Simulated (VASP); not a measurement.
Write the native input for VASP 6.6.1 that does the following.

| Quantity | Value |
| --- | --- |
| Task | single point |
| Functional | PBEsol |
| Potentials or basis | VASP PAW PBE potentials, release 64 (Mg, Se) |
| Cutoff | 600 eV |
| k mesh | 7 × 7 × 4 |
| Occupations | fermi-dirac, width 0.01 eV |
| Spin | no spin polarisation |
| Dipole correction | no |
| Further INCAR settings | ALGO = Normal; EDIFF = 1e-06; NBANDS = 16 |

The structure of MgSe lies in POSCAR:

```
MgSe
1.0
    4.2073484884      0.0000000000      0.0000000000
   -2.1036742442      3.6436706736      0.0000000000
    0.0000000000      0.0000000000      6.7939192723
Mg Se
2 2
Direct
    0.6666666667      0.3333333333      0.4983122400
    0.3333333333      0.6666666667      0.9983122400
    0.6666666667      0.3333333333      0.8766877600
    0.3333333333      0.6666666667      0.3766877600
```

This cell differs from its parent crystal: volume scaled by 0.99.

The input as run:

INCAR

```
  ALGO = Normal
  EDIFF = 1E-6
  ENCUT = 600
  GGA = PS
  GGA_COMPAT = F
  ISIF = 2
  ISMEAR = -1
  LASPH = T
  LCHARG = F
  LREAL = F
  LWAVE = F
  NBANDS = 16
  NELM = 120
  PREC = Accurate
  SIGMA = 0.01
```

KPOINTS

```
k-points
0
Gamma
  7 7 4
```

Potentials or basis: VASP PAW PBE potentials, release 64 (Mg, Se).

Launch:

```console
$ cat potpaw_PBE.64/Mg/POTCAR potpaw_PBE.64/Se/POTCAR > POTCAR
$ mpirun -np 1 vasp_std > vasp.out
```

Results of the run:

```
Pressure               : 0.2 GPa
Largest force          : 0.013 eV/Å
Band gap on the k mesh : 2.56 eV, direct
```

Caveat: the PAW data sets were made with another functional, which shifts forces and pressure a little.

Run time: 31 s on 1 thread of Intel(R) Xeon(R) Platinum 8488C (Sapphire Rapids) (shared host), peak memory 0.25 GiB.
